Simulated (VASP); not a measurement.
# VN2 in VASP: a series of runs, part 2 of 2

VASP 6.6.1.

## Step 3: Single point, PBEsol (atoms moved at random and the cell strained at random)

File INCAR:

```
SYSTEM = VN2
PREC = Accurate
ENCUT = 520
EDIFF = 1E-7
ISMEAR = 0
SIGMA = 0.1
LREAL = .False.
LASPH = .True.
NELM = 60
ALGO = Fast
ISIF = 2
LWAVE = .False.
LCHARG = .True.
GGA = PS
LELF = .True.
LVHAR = .True.
NBANDS = 32
```

File KPOINTS:

```
regular mesh
0
Gamma
  10 10 10
  0 0 0
```

File POSCAR:

```
VN2
1.0
   -2.1920233894      2.1991763020      2.4806609728
    2.1557280436     -2.2182887917      2.4658272371
    2.1603039889      2.1865693912     -2.4971605363
V N
2 4
Direct
    0.2165747823      0.2259589149     -0.0436031230
    0.7353071408      0.7427617919     -0.0219732830
    0.1090856213      0.6117064723      0.7149910223
    0.6278490866      0.8840616273      0.4931152238
    0.8668584183      0.3589550303      0.2489834125
    0.3663228169      0.1069604857      0.4991519374
```

Potentials or basis: VASP PAW PBE potentials, release 64 (V_sv, N).

Run with:

```sh
$ cat potpaw_PBE.64/V_sv/POTCAR potpaw_PBE.64/N/POTCAR > POTCAR
$ mpirun -np 1 vasp_std > vasp.out
```

OUTCAR:

```text
SYSTEM = VN2
   PREC = Accurate
   ENCUT = 520
   EDIFF = 1E-7
   ISMEAR = 0
   LREAL = .False.
   LASPH = .True.
   NELM = 60
   ISIF = 2
   GGA = PS

 ion  position               nearest neighbor table
   1  0.217  0.226  0.956-   4 1.98   6 2.03   3 2.08   3 2.14   5 2.15   5 2.21   4 2.21   6 2.27
                             2 2.44   2 2.51
   2  0.735  0.743  0.978-   5 2.06   6 2.10   4 2.12   4 2.13   3 2.13   6 2.14   3 2.16   5 2.23
                             1 2.44   1 2.51
   3  0.109  0.612  0.715-   5 1.42   1 2.08   2 2.13   1 2.14   2 2.16
   4  0.628  0.884  0.493-   6 1.51   1 1.98   2 2.12   2 2.13   1 2.21
   5  0.867  0.359  0.249-   3 1.42   2 2.06   1 2.15   1 2.21   2 2.23
   6  0.366  0.107  0.499-   4 1.51   1 2.03   2 2.10   2 2.14   1 2.27

  LATTYP: Found a triclinic cell.
 ALAT       =     3.8998061732
 B/A-ratio  =     1.5663891863
 C/A-ratio  =     1.0191006827
 COS(alpha) =     0.0026897745
 COS(beta)  =     0.3991678498
 COS(gamma) =     0.7732182399

  Lattice vectors:

 A1 = (   2.1240086431,   2.1674569015,   2.4493276736)
 A2 = (   4.2843126320,   4.3540262927,  -0.0478328627)
 A3 = (  -2.1920233894,   2.1991763020,   2.4806609728)

Analysis of symmetry for initial positions (statically):
=====================================================================
 Subroutine PRICEL returns:
 Original cell was already a primitive cell.

 Routine SETGRP: Setting up the symmetry group for a
 triclinic supercell.

 Subroutine GETGRP returns: Found  1 space group operations
 (whereof  1 operations were pure point group operations)
 out of a pool of  2 trial point group operations.

The static configuration has the point symmetry C_1 .

Analysis of symmetry for dynamics (positions and initial velocities):
=====================================================================
 Subroutine PRICEL returns:
[... 139 lines left out ...]
  Fermi-wavevector in a.u.,A,eV,Ry     =   1.627596  3.075711 36.042774  2.649069
  Thomas-Fermi vector in A             =   2.720365
   LORBIT       =      0    0 simple, 1 ext, 2 COOP (PROOUT), +10 PAW based schemes
   GGA     = PS    functional components
   LHFCALC =     F    Hartree Fock is set to
   AEXX    =    0.0000 exact exchange contribution
   IVDW    =     0    specifies the selected vdW correction
   LEPSILON=     F    determine dielectric tensor
   LRPA    =     F    only Hartree local field effects (RPA)
 non-spin polarized calculation
 RMM-DIIS sequential band-by-band and
 Gauss-broadening in eV      SIGMA  =   0.10
  energy-cutoff  :      520.00
  volume of cell :       46.81
 maximum number of plane-waves:      1276
 NGX is ok and might be reduce to    30
   NGX = 15   NGY = 15   NGZ = 15

 number of electron      46.0000001 magnetization

 Free energy of the ion-electron system (eV)
  ---------------------------------------------------
  ext. energy  EPLUGINS =         0.00000000
  ---------------------------------------------------
  free energy    TOTEN  =       -56.47575918 eV

  energy without entropy =      -56.46468335  energy(sigma->0) =      -56.47022126

 E-fermi :  10.9613     XC(G=0): -13.8009

 val. band max:       10.9595577388   @ k =  -0.4000   0.5000   0.1000
 cond. band min:      10.9630522679   @ k =   0.5000  -0.1000   0.1000
 fundamental gap:      0.0034945291
 Fermi energy:        10.9612743081

 k-point     1 :       0.0000    0.0000    0.0000
  band No.  band energies     occupation
      1     -54.3229      2.00000
      2     -54.1494      2.00000
      3     -28.5554      2.00000
      4     -28.3200      2.00000
      5     -28.2966      2.00000
      6     -28.2645      2.00000
[... 829 lines left out ...]
     31      14.0364      0.00000
     32      14.9562      0.00000

 [... further k-points ...]

------------------------ aborting loop because EDIFF is reached ----------------------------------------

  FORCE on cell =-STRESS in cart. coord.  units (eV):
  Direction    XX          YY          ZZ          XY          YZ          ZX
  --------------------------------------------------------------------------------------
  -------------------------------------------------------------------------------------
  Total       -4.8114644     -5.6332288     -2.0022489      1.1977976      0.0589120      0.8093371
  in kB     -164.6817517   -192.8082439    -68.5308729     40.9969579      2.0163785     27.7011419
  external PRESSURE =    -142.0069562 kB  Pullay stress =       0.0000000 kB

 VOLUME and BASIS-vectors are now :
 -----------------------------------------------------------------------------
  energy-cutoff  :      520.00
  volume of cell :       46.81
      direct lattice vectors                 reciprocal lattice vectors
    -2.192023389  2.199176302  2.480660973     0.003155727  0.228798190  0.203070825
     2.155728044 -2.218288792  2.465827237     0.233192475  0.002453568  0.203884181
     2.160303989  2.186569391 -2.497160536     0.233401352  0.229709227  0.002600168

 POSITION                                       TOTAL-FORCE (eV/Angst)
 -----------------------------------------------------------------------------------
      2.07848      2.06627     -1.29385         1.443516      1.974415      0.349312
      2.10222      2.10793      1.21328        -0.416599      0.781560     -0.151200
      2.62415      0.44633     -0.00648        -0.745586     -0.783073     -0.564271
      1.59482      0.49788      2.50604         0.751266     -2.327264     -1.557455
     -0.58848      1.65453      2.41375         0.826078      0.037328      0.694687
      0.50591      1.65977     -0.07399        -1.858675      0.317034      1.228926
 -----------------------------------------------------------------------------------
    total drift:                                0.000037     -0.000180     -0.000135

  FREE ENERGIE OF THE ION-ELECTRON SYSTEM (eV)
  ---------------------------------------------------
  free  energy   TOTEN  =       -56.4757591751 eV

  energy  without entropy=      -56.4646833490  energy(sigma->0) =      -56.47022126
```

OSZICAR:

```text
N       E                     dE             d eps       ncg     rms          rms(c)
DAV:   1     0.567711288742E+03    0.56771E+03   -0.26304E+04 32328   0.163E+03
DAV:   2    -0.254909017170E+02   -0.59320E+03   -0.55201E+03 36008   0.511E+02
DAV:   3    -0.674178429495E+02   -0.41927E+02   -0.40862E+02 35536   0.142E+02
[... 10 lines left out ...]
RMM:  14    -0.564757554211E+02   -0.15318E-04   -0.47148E-04 48930   0.123E-01    0.356E-02
RMM:  15    -0.564757599180E+02   -0.44969E-05   -0.94374E-05 45065   0.595E-02    0.173E-02
RMM:  16    -0.564757583684E+02    0.15496E-05   -0.22312E-05 44529   0.331E-02    0.496E-03
RMM:  17    -0.564757590649E+02   -0.69647E-06   -0.67608E-06 48650   0.154E-02    0.256E-03
RMM:  18    -0.564757591625E+02   -0.97629E-07   -0.10645E-06 42006   0.664E-03    0.100E-03
RMM:  19    -0.564757591751E+02   -0.12652E-07   -0.24666E-07 30288   0.326E-03
   1 F= -.56475759E+02 E0= -.56470221E+02  d E =-.110758E-01
```

It took 28 min on 1 thread of Oxide Virtual Turin-like, shared host; peak memory 0.59 GiB.

What came out:

- Free energy: -56.4758 eV
- Pressure: -14.2 GPa
- Largest force: 2.899 eV/Å
- Band gap on the k mesh: zero (bands 23 and 24 overlap by 0.44 eV)

Forces on the atoms (eV/Å):
```
V    1.444  1.974  0.349
V   -0.417  0.782 -0.151
N   -0.746 -0.783 -0.564
N    0.751 -2.327 -1.557
N    0.826  0.037  0.695
N   -1.859  0.317  1.229
```

Caveat: the cell differs from its parent crystal (atoms moved at random and the cell strained at random); the stress differs along the axes, from -19 to -7 GPa; the PAW data sets were made with another functional, which shifts forces and pressure a little; the run has no spin polarisation.
